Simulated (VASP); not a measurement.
# MoS2 (v_ha.a) in VASP: single point with PBEsol+D3(BJ)

Aim: the single point of MoS2 (v_ha.a) with PBEsol+D3(BJ).

Everything below comes from runs of VASP 6.6.1. Logs are shortened: lines on timing, memory, paths and dates and some standing lists are left out, and cuts for length are marked.

## Step 1: The cell of the first run

The cell holds a slab with vacuum, 3 atoms: a = 3.117 Å, b = 3.117 Å, c = 24.520 Å, α = 90.00°, β = 90.00°, γ = 120.00°.

## Step 2: Single point, PBEsol+D3(BJ)

Contents of INCAR:

```
SYSTEM = MoS2
PREC = Accurate ; ENCUT = 400
EDIFF = 1E-6 ; ISMEAR = 0
SIGMA = 0.04 ; LREAL = .FALSE.
LASPH = .TRUE. ; NELM = 120
ALGO = Normal ; ISIF = 2
LWAVE = .FALSE. ; LCHARG = .FALSE.
LDIPOL = .TRUE. ; IDIPOL = 3
DIPOL = 0.5 0.5 0.379 ; GGA = PS
IVDW = 12 ; NBANDS = 20
GGA_COMPAT = .FALSE. ; NELMDL = -8
```

Contents of KPOINTS:

```
Automatic mesh
0
G
  12 12 1
  0 0 0
```

Contents of POSCAR:

```
MoS2
1.0
    3.1168847833      0.0000000000      0.0000000000
   -1.5584423917      2.6993014030      0.0000000000
    0.0000000000      0.0000000000     24.5200000000
S Mo
2 1
Direct
    0.6666666667      0.3333333333      0.3151404466
    0.6666666667      0.3333333333      0.4424893735
    0.3333333333      0.6666666667      0.3789438867
```

Potentials or basis: VASP PAW PBE potentials, release 64 (S, Mo_sv).

Launch:

```sh
$ cat potpaw_PBE.64/S/POTCAR potpaw_PBE.64/Mo_sv/POTCAR > POTCAR
$ mpirun -np 1 vasp_std > vasp.out
```

OUTCAR:

```text
SYSTEM = MoS2
   PREC = Accurate
   ENCUT = 400
   EDIFF = 1E-6
   ISMEAR = 0
   LREAL = .FALSE.
   LASPH = .TRUE.
   NELM = 120
   ISIF = 2
   GGA = PS
   IVDW = 12
   NELMDL = -8
 IVDW          = 12

 ion  position               nearest neighbor table
   1  0.667  0.333  0.315-   3 2.38   3 2.38   3 2.38
   2  0.667  0.333  0.442-   3 2.38   3 2.38   3 2.38
   3  0.333  0.667  0.379-   2 2.38   2 2.38   2 2.38   1 2.38   1 2.38   1 2.38

  LATTYP: Found a hexagonal cell.
 ALAT       =     3.1168847833
 C/A-ratio  =     7.8668291274

  Lattice vectors:

 A1 = (   3.1168847833,   0.0000000000,   0.0000000000)
 A2 = (  -1.5584423917,   2.6993014030,   0.0000000000)
 A3 = (   0.0000000000,   0.0000000000,  24.5200000000)

Analysis of symmetry for initial positions (statically):
=====================================================================
 Subroutine PRICEL returns:
 Original cell was already a primitive cell.

 Routine SETGRP: Setting up the symmetry group for a
 hexagonal supercell.

 Subroutine GETGRP returns: Found  6 space group operations
 (whereof  6 operations were pure point group operations)
 out of a pool of 24 trial point group operations.

The static configuration has the point symmetry C_3v.

Analysis of symmetry for dynamics (positions and initial velocities):
=====================================================================
 Subroutine PRICEL returns:
 Original cell was already a primitive cell.

 Routine SETGRP: Setting up the symmetry group for a
 hexagonal supercell.

 Subroutine GETGRP returns: Found  6 space group operations
 (whereof  6 operations were pure point group operations)
 out of a pool of 24 trial point group operations.

The dynamic configuration has the point symmetry C_3v.

 Subroutine INISYM returns: Found  6 space group operations
 (whereof  6 operations are pure point group operations),
 and found     1 'primitive' translations

----------------------------------------------------------------------------------------

                                     Primitive cell

  volume of cell :     206.2968

  direct lattice vectors                    reciprocal lattice vectors
     3.116884783  0.000000000  0.000000000     0.320833162  0.185233112  0.000000000
    -1.558442392  2.699301403  0.000000000     0.000000000  0.370466225  0.000000000
     0.000000000  0.000000000 24.520000000     0.000000000  0.000000000  0.040783034

  length of vectors
     3.116884783  3.116884783 24.520000000     0.370466225  0.370466225  0.040783034

  position of ions in fractional coordinates (direct lattice)
     0.666666667  0.333333333  0.315140447
     0.666666667  0.333333333  0.442489374
     0.333333333  0.666666667  0.378943887

  ion indices of the primitive-cell ions
   primitive index   ion index
                 1           1
                 2           2
                 3           3

----------------------------------------------------------------------------------------

 KPOINTS: Automatic mesh

Automatic generation of k-mesh.
 Grid dimensions read from file:
 generate k-points for:   12   12    1

 Generating k-lattice:

  Cartesian coordinates                     Fractional coordinates (reciprocal lattice)
     0.026736097  0.015436093  0.000000000     0.083333333  0.000000000  0.000000000
     0.000000000  0.030872185  0.000000000     0.000000000  0.083333333  0.000000000
     0.000000000  0.000000000  0.040783034     0.000000000  0.000000000  1.000000000

  Length of vectors
     0.030872185  0.030872185  0.040783034

  Shift w.r.t. Gamma in fractional coordinates (k-lattice)
     0.000000000  0.000000000  0.000000000

 Subroutine IBZKPT returns following result:
 ===========================================

 Found     19 irreducible k-points:

 Following reciprocal coordinates:
            Coordinates               Weight
  0.000000  0.000000  0.000000      1.000000
  0.083333  0.000000  0.000000      6.000000
  0.166667  0.000000  0.000000      6.000000
  0.250000  0.000000  0.000000      6.000000
  0.333333  0.000000  0.000000      6.000000
  0.416667  0.000000  0.000000      6.000000
[... 11 lines left out ...]
  0.333333  0.250000  0.000000     12.000000
  0.333333  0.333333  0.000000      2.000000
   k-points           NKPTS =     19   k-points in BZ     NKDIM =     19   number of bands    NBANDS=     20
   number of dos      NEDOS =    301   number of ions     NIONS =      3
   total plane-waves  NPLWV =  64000
   dimension x,y,z NGX =    20 NGY =   20 NGZ =  160
   dimension x,y,z NGXF=    40 NGYF=   40 NGZF=  320
   ions per type =               2   1
   NGX,Y,Z   is equivalent  to a cutoff of  10.67, 10.67, 10.85 a.u.
   NGXF,Y,Z  is equivalent  to a cutoff of  21.33, 21.33, 21.70 a.u.
 SYSTEM =  MoS2
   PREC   = accura    normal or accurate (medium, high low for compatibility)
   ISTART =      0    job   : 0-new  1-cont  2-samecut
   ICHARG =      2    charge: 1-file 2-atom 10-const
   ISPIN  =      1    spin polarized calculation?
   LNONCOLLINEAR =      F non collinear calculations
   LSORBIT =      F    spin-orbit coupling
   LASPH  =      T    aspherical Exc in radial PAW
   ENCUT  =  400.0 eV  29.40 Ry    5.42 a.u.   5.08  5.08 39.99*2*pi/ulx,y,z
   NELM   =    120;   NELMIN=  2; NELMDL= -8     # of ELM steps
   EDIFF  = 0.1E-05   stopping-criterion for ELM
   LREAL  =      F    real-space projection
   EDIFFG = 0.1E-04   stopping-criterion for IOM
   NSW    =      0    number of steps for IOM
   IBRION =     -1    ionic relax: 0-MD 1-quasi-New 2-CG
   NFREE  =      0    steps in history (QN), initial steepest desc. (CG)
   ISIF   =      2    stress and relaxation
   ISYM   =      2    0-nonsym 1-usesym 2-fastsym
   POTIM  = 0.5000    time-step for ionic-motion
   TEBEG  =    0.0;   TEEND  =   0.0 temperature during run
   PSTRESS=    0.0 pullay stress
   NELECT =      26.0000    total number of electrons
   NUPDOWN=      -1.0000    fix difference up-down
   EMIN   =  10.00;   EMAX   =-10.00  energy-range for DOS
   EFERMI =   0.00;   METHOD = LEGACY
   ISMEAR =     0;   SIGMA  =   0.04  broadening in eV -4-tet -1-fermi 0-gaus
   EFERMI_NEDOS =   21; number of points for ismear=-14 and -15
   IALGO  =     38    algorithm
   IMIX   =      4    mixing-type and parameters
     AMIX     =   0.40;   BMIX     =  1.00
     AMIX_MAG =   1.60;   BMIX_MAG =  1.00
  volume/ion in A,a.u.               =      68.77       464.05
  Fermi-wavevector in a.u.,A,eV,Ry     =   0.820796  1.551079  9.166321  0.673706
  Thomas-Fermi vector in A             =   1.931841
   LORBIT       =      0    0 simple, 1 ext, 2 COOP (PROOUT), +10 PAW based schemes
   GGA     = PS    functional components
   LHFCALC =     F    Hartree Fock is set to
   AEXX    =    0.0000 exact exchange contribution
   IVDW    =    12    specifies the selected vdW correction
   LEPSILON=     F    determine dielectric tensor
   LRPA    =     F    only Hartree local field effects (RPA)
 non-spin polarized calculation
 Gauss-broadening in eV      SIGMA  =   0.04
  energy-cutoff  :      400.00
  volume of cell :      206.30
 maximum number of plane-waves:      3773
   NGX = 11   NGY = 11   NGZ = 79

 dipolmoment           0.000000      0.000000     -0.000115 electrons x Angstroem

 number of electron      26.0000001 magnetization

 dipolmoment           0.000000      0.000000      0.000244 electrons x Angstroem

 Free energy of the ion-electron system (eV)
  ---------------------------------------------------
  ext. energy  EPLUGINS =         0.00000000
  ---------------------------------------------------
  free energy    TOTEN  =       -23.41648317 eV

  energy without entropy =      -23.41648317  energy(sigma->0) =      -23.41648317

 E-fermi :  -2.2893     XC(G=0):  -3.2017

 val. band max:       -2.6284669762   @ k =   0.3333   0.3333   0.0000
 cond. band min:      -0.7326731231   @ k =   0.3333   0.3333   0.0000
 fundamental gap:      1.8957938531
 Fermi energy:        -2.2892981427

 k-point     1 :       0.0000    0.0000    0.0000
  band No.  band energies     occupation
      1     -63.3027      2.00000
      2     -37.5372      2.00000
      3     -37.2412      2.00000
      4     -37.2412      2.00000
      5     -16.9399      2.00000
      6     -15.5721      2.00000
[... 12 lines left out ...]
     19       2.9983      0.00000
     20       3.4511      0.00000

 k-point     2 :       0.0833    0.0000    0.0000
  band No.  band energies     occupation
      1     -63.2993      2.00000
      2     -37.5309      2.00000
      3     -37.2735      2.00000
      4     -37.2485      2.00000
      5     -16.8265      2.00000
      6     -15.5254      2.00000
[... 12 lines left out ...]
     19       3.1404      0.00000
     20       3.6142      0.00000

 k-point     3 :       0.1667    0.0000    0.0000
  band No.  band energies     occupation
      1     -63.2901      2.00000
      2     -37.5134      2.00000
      3     -37.3611      2.00000
      4     -37.2684      2.00000
      5     -16.5033      2.00000
      6     -15.3923      2.00000
[... 12 lines left out ...]
     19       3.5559      0.00000
     20       4.0440      0.00000

 k-point     4 :       0.2500    0.0000    0.0000
  band No.  band energies     occupation
      1     -63.2776      2.00000
      2     -37.4893      2.00000
      3     -37.4791      2.00000
      4     -37.2953      2.00000
      5     -16.0224      2.00000
      6     -15.1959      2.00000
[... 12 lines left out ...]
     19       4.2030      0.00000
     20       4.7225      0.00000

 k-point     5 :       0.3333    0.0000    0.0000
  band No.  band energies     occupation
      1     -63.2649      2.00000
      2     -37.5950      2.00000
      3     -37.4652      2.00000
      4     -37.3222      2.00000
      5     -15.4769      2.00000
      6     -14.9785      2.00000
[... 12 lines left out ...]
     19       4.8848      0.00000
     20       5.3936      0.00000

 k-point     6 :       0.4167    0.0000    0.0000
  band No.  band energies     occupation
      1     -63.2557      2.00000
      2     -37.6785      2.00000
      3     -37.4475      2.00000
      4     -37.3419      2.00000
      5     -15.0155      2.00000
      6     -14.8023      2.00000
[... 12 lines left out ...]
     19       5.1368      0.00000
     20       5.4404      0.00000

 k-point     7 :       0.5000    0.0000    0.0000
  band No.  band energies     occupation
      1     -63.2523      2.00000
      2     -37.7088      2.00000
      3     -37.4409      2.00000
      4     -37.3489      2.00000
      5     -14.8278      2.00000
      6     -14.7332      2.00000
[... 12 lines left out ...]
     19       5.2604      0.00000
     20       5.7569      0.00000
[... 162 lines left out ...]
 k-point    15 :       0.3333    0.1667    0.0000
  band No.  band energies     occupation
      1     -63.2523      2.00000
      2     -37.6506      2.00000
      3     -37.4410      2.00000
      4     -37.4102      2.00000
      5     -14.8532      2.00000
      6     -14.7119      2.00000
[... 12 lines left out ...]
     19       6.1050      0.00000
     20       6.1396      0.00000

 k-point    16 :       0.4167    0.1667    0.0000
  band No.  band energies     occupation
      1     -63.2494      2.00000
      2     -37.6707      2.00000
      3     -37.4353      2.00000
      4     -37.4228      2.00000
      5     -14.6891      2.00000
      6     -14.6446      2.00000
[... 12 lines left out ...]
     19       6.6505      0.00000
     20       6.6666      0.00000

 k-point    17 :       0.2500    0.2500    0.0000
  band No.  band energies     occupation
      1     -63.2523      2.00000
      2     -37.6230      2.00000
      3     -37.4409      2.00000
      4     -37.4388      2.00000
      5     -14.8615      2.00000
      6     -14.7048      2.00000
[... 12 lines left out ...]
     19       5.8714      0.00000
     20       6.1474      0.00000

 k-point    18 :       0.3333    0.2500    0.0000
  band No.  band energies     occupation
      1     -63.2477      2.00000
      2     -37.6287      2.00000
      3     -37.4855      2.00000
      4     -37.4321      2.00000
      5     -14.6099      2.00000
      6     -14.5890      2.00000
[... 12 lines left out ...]
     19       5.7029      0.00000
     20       6.7699      0.00000

 k-point    19 :       0.3333    0.3333    0.0000
  band No.  band energies     occupation
      1     -63.2460      2.00000
      2     -37.5934      2.00000
      3     -37.5404      2.00000
      4     -37.4289      2.00000
      5     -14.5443      2.00000
      6     -14.5145      2.00000
[... 12 lines left out ...]
     19       5.0014      0.00000
     20       7.0602      0.00000

------------------------ aborting loop because EDIFF is reached ----------------------------------------

 vacuum level on the upper side and lower side of the slab       (xc-potential included)        -0.006        -0.011

 Edisp (eV)   -0.75029

 E8    (eV) :    -0.4919

  FORCE on cell =-STRESS in cart. coord.  units (eV):
  Direction    XX          YY          ZZ          XY          YZ          ZX
  --------------------------------------------------------------------------------------
  -------------------------------------------------------------------------------------
  Total      -0.03054    -0.03054     0.06246     0.00000     0.00000    -0.00000
  in kB      -0.23716    -0.23716     0.48510     0.00000     0.00000    -0.00000
  external pressure =        0.00 kB  Pullay stress =        0.00 kB

 VOLUME and BASIS-vectors are now :
 -----------------------------------------------------------------------------
  energy-cutoff  :      400.00
  volume of cell :      206.30
      direct lattice vectors                 reciprocal lattice vectors
     3.116884783  0.000000000  0.000000000     0.320833162  0.185233112  0.000000000
    -1.558442392  2.699301403  0.000000000     0.000000000  0.370466225  0.000000000
     0.000000000  0.000000000 24.520000000     0.000000000  0.000000000  0.040783034

 POSITION                                       TOTAL-FORCE (eV/Angst)
 -----------------------------------------------------------------------------------
      1.55844      0.89977      7.72724         0.000000      0.000000     -0.005792
      1.55844      0.89977     10.84984        -0.000000      0.000000      0.108528
     -0.00000      1.79953      9.29170        -0.000000      0.000000     -0.102736
 -----------------------------------------------------------------------------------
    total drift:                                0.000001     -0.000000      0.000204

  FREE ENERGIE OF THE ION-ELECTRON SYSTEM (eV)
  ---------------------------------------------------
  free  energy   TOTEN  =       -24.1667755470 eV

  energy  without entropy=      -24.1667755470  energy(sigma->0) =      -24.16677555

 vacuum level on the upper side and lower side of the slab         3.278         3.274
```

Wall time 80 s (1 thread of AMD EPYC 7R43 (Zen 3), shared host); peak memory 0.22 GiB.

What came out:

| Quantity | Value |
| --- | --- |
| Free energy | -24.1668 eV |
| Largest force | 0.109 eV/Å |
| Band gap on the k mesh | 1.90 eV, direct |
| Dispersion energy per atom | -0.250 eV |

Forces on the atoms (eV/Å):
```
S    0.000  0.000 -0.006
S    0.000  0.000  0.109
Mo   0.000  0.000 -0.103
```

Levels at points of the mesh, in eV from the valence-band top:
```
           k point  band 11  band 12  band 13  band 14  band 15  band 16
(0.00, 0.00, 0.00)    -1.43    -1.43    -0.16     2.96     2.96     3.23
(0.50, 0.00, 0.00)    -2.00    -0.83    -0.68     2.50     2.99     3.99
```

Caveat: the PAW data sets were made with another functional, which shifts forces and pressure a little.
